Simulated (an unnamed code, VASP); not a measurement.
## Two plane-wave programs on Fe

```
CELL_PARAMETERS angstrom
2.44326 0.04412 -0.04935
0.04412 2.55123 -0.06125
-0.04935 -0.06125 2.55068
ATOMIC_POSITIONS crystal
Fe 0.20387 0.23019 0.10907
Fe 0.65764 0.72624 0.55724
```

Alike in both runs: task single point; functional PBE; k mesh 3 × 3 × 3; occupations fermi-dirac, width 0.15 eV; collinear spin.

|  | VASP | unnamed code |
| --- | --- | --- |
| version | VASP 6.6.1 | unnamed-code development build |
| potentials or method | VASP PAW PBE potentials, release 64 (Fe) | plane waves with PAW files of the unnamed code's default generated set |
| plane-wave cutoff (eV) | 600 | 420 |

```tsv
	VASP	unnamed code	unnamed code less VASP
rms of the force components (eV/Å)	1.757	1.838	+0.0805
net moment per atom (μB)	1.39	1.39	-0.005
size of the moment on the site where the two differ most (μB)	1.35	1.33	-0.014
```

Site moments also hang on the region over which each program counts them. Atom by atom the forces differ by 0.081 eV/Å (rms over components). With one functional, cell and mesh, what is left measures potentials, basis and numerics. The unnamed code's warnings: cutoff auto derived.

The k mesh is coarse, so the values compare programs but aren't converged.
